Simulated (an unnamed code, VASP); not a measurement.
**Two plane-wave programs on SrBrCl**

```
CELL_PARAMETERS angstrom
4.23962 0.00000 0.00000
-2.11981 3.67162 0.00000
0.00000 0.00000 32.00000
ATOMIC_POSITIONS crystal
Sr 0.00000 0.00000 0.50247
Cl 0.33333 0.66667 0.55291
Br 0.33333 0.66667 0.44462
```

Alike in both runs: functional PBE; dispersion D3(BJ); k mesh 6 × 6 × 1; occupations gaussian, width 0.02 eV; no spin polarisation.

The unnamed code relaxed the structure, and its values are those at the end. VASP's run is a single point on that final structure, the one shown.

```csv
,VASP,unnamed code
version,VASP 6.6.1,unnamed code
potentials or method,"VASP PAW PBE potentials, release 64 (Sr_sv, Cl, Br)","scalar-relativistic, plane waves, PAW"
plane-wave cutoff (eV),400,420
valence electrons in the cell,24,24
```

The unnamed code gave:

- gap on the k mesh at the Fermi level (eV): 4.68
- least direct gap on the mesh (eV): 4.70
- rms of the force components (eV/Å): 0.000

Task: What did VASP give for the same quantities?

Result: gap on the k mesh at the Fermi level (eV): 4.68; least direct gap on the mesh (eV): 4.69; rms of the force components (eV/Å): 0.010.
